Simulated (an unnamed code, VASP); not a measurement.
## Two plane-wave programs on SiGeO4

```
CELL_PARAMETERS angstrom
0.00000 3.74514 3.74514
3.74514 0.00000 3.74514
3.74514 3.74514 0.00000
ATOMIC_POSITIONS crystal
Si 0.75000 0.75000 0.75000
Ge 0.50000 0.50000 0.50000
O 0.11258 0.62914 0.62914
O 0.62914 0.11258 0.62914
O 0.62914 0.62914 0.11258
O 0.62914 0.62914 0.62914
```

Alike in both runs: functional PBE; k mesh 6 × 6 × 6; occupations gaussian, width 0.02 eV; no spin polarisation.

The unnamed code relaxed the structure, and its values are those at the end. VASP's run is a single point on that final structure, the one shown.

|  | VASP | unnamed code |
| --- | --- | --- |
| version | VASP 6.6.1 | unnamed code |
| potentials or method | VASP PAW PBE potentials, release 64 (Si, Ge_d, O_h) | scalar-relativistic, plane waves, PAW |
| plane-wave cutoff (eV) | 1340 | 420 |
| valence electrons in the cell | 42 | 42 |

The unnamed code gave:

* gap on the k mesh at the Fermi level (eV): 4.98
* least direct gap on the mesh (eV): 4.99
* pressure (GPa): 14.5
* rms of the force components (eV/Å): 0.000

Problem. Which values does VASP return?

Solution. gap on the k mesh at the Fermi level (eV): 4.99; least direct gap on the mesh (eV): 5.00; pressure (GPa): 13.9; rms of the force components (eV/Å): 0.065.

The unnamed code's warnings: stress scf threshold loose.

How long it took:

- unnamed code: 7 s of wall time on 1 thread of an Intel Xeon 6975P-C (Granite Rapids), started by `dft run input.yaml --threads 1 --pin off --max-ram 2048MiB --backend cpu --events-out ev --progress --plain --runs-dir out`.

Each run was timed once on a host shared with other jobs, which can slow it. The unnamed code's time covers its whole relaxation, of 3 steps. The unnamed code was a development build. These times show the scale of the cost.
